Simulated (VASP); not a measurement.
Wanted: the native input for a VASP 6.6.1 run.

* Task: single point
* Functional: PBE
* Potentials or basis: VASP PAW PBE potentials, release 64 (Tm)
* Cutoff: 520 eV
* k mesh: 15 × 15 × 15
* Occupations: fermi-dirac, width 0.05 eV
* Spin: collinear spin, ferromagnetic start
* Starting moments: [2.0] μB
* Dipole correction: no
* k mesh for the DOS: 23 × 23 × 23
* Occupations for the DOS: tetrahedron
* Further INCAR settings: ALGO = Normal; EDIFF = 1e-06

Tm:

```
CELL_PARAMETERS angstrom
0.00000 2.59735 2.59735
2.59735 0.00000 2.59735
2.59735 2.59735 0.00000
ATOMIC_POSITIONS crystal
Tm 0.00000 0.00000 0.00000
```

This isn't the form of Tm at room conditions, which is hcp.

These files were run (other wordings do the same):

POSCAR

```
Tm
1.0
    0.0000000000      2.5973515433      2.5973515433
    2.5973515433      0.0000000000      2.5973515433
    2.5973515433      2.5973515433      0.0000000000
Tm
1
Direct
    0.0000000000      0.0000000000      0.0000000000
```

INCAR.step1

```
SYSTEM = Tm
PREC = Accurate
ENCUT = 520
EDIFF = 1E-6
ISMEAR = -1
SIGMA = 0.05
LREAL = .FALSE.
LASPH = .TRUE.
NELM = 150
ALGO = Normal
ISIF = 2
LWAVE = .FALSE.
LCHARG = .TRUE.
ISPIN = 2
MAGMOM = 2
LMAXMIX = 6
GGA = PE
NBANDS = 22
```

KPOINTS.step1

```
Automatic mesh
0
G
  15 15 15
  0 0 0
```

INCAR.step2

```
SYSTEM = Tm
PREC = Accurate
ENCUT = 520
EDIFF = 1E-6
ISMEAR = -5
SIGMA = 0.05
LREAL = .FALSE.
LASPH = .TRUE.
NELM = 150
ALGO = Normal
ISIF = 2
LWAVE = .FALSE.
LCHARG = .FALSE.
ISPIN = 2
MAGMOM = 2
LORBIT = 10
LMAXMIX = 6
GGA = PE
NEDOS = 2001
ICHARG = 11
```

KPOINTS.step2

```
Automatic mesh
0
G
  23 23 23
  0 0 0
```

Potentials or basis: VASP PAW PBE potentials, release 64 (Tm).

Run with:

```console
$ cat potpaw_PBE.64/Tm/POTCAR > POTCAR
$ cp INCAR.step1 INCAR
$ cp KPOINTS.step1 KPOINTS
$ mpirun -np 1 vasp_std > vasp.out
$ cp INCAR.step2 INCAR
$ cp KPOINTS.step2 KPOINTS
$ mpirun -np 1 vasp_std > vasp.out
```

Results of the run:

```yaml
Net_moment: 1.01 μB per cell
Site_moments: Tm +1.14 μB
Valence_electrons_inside_the_program's_atomic_spheres: Tm 21.02
```

Caveat: the magnetic or orbital state may not be the lowest.

It took 7.8 min on 1 thread of AMD EPYC 9R45 96-Core Processor (Zen 5) (shared host), peak memory 0.42 GiB.
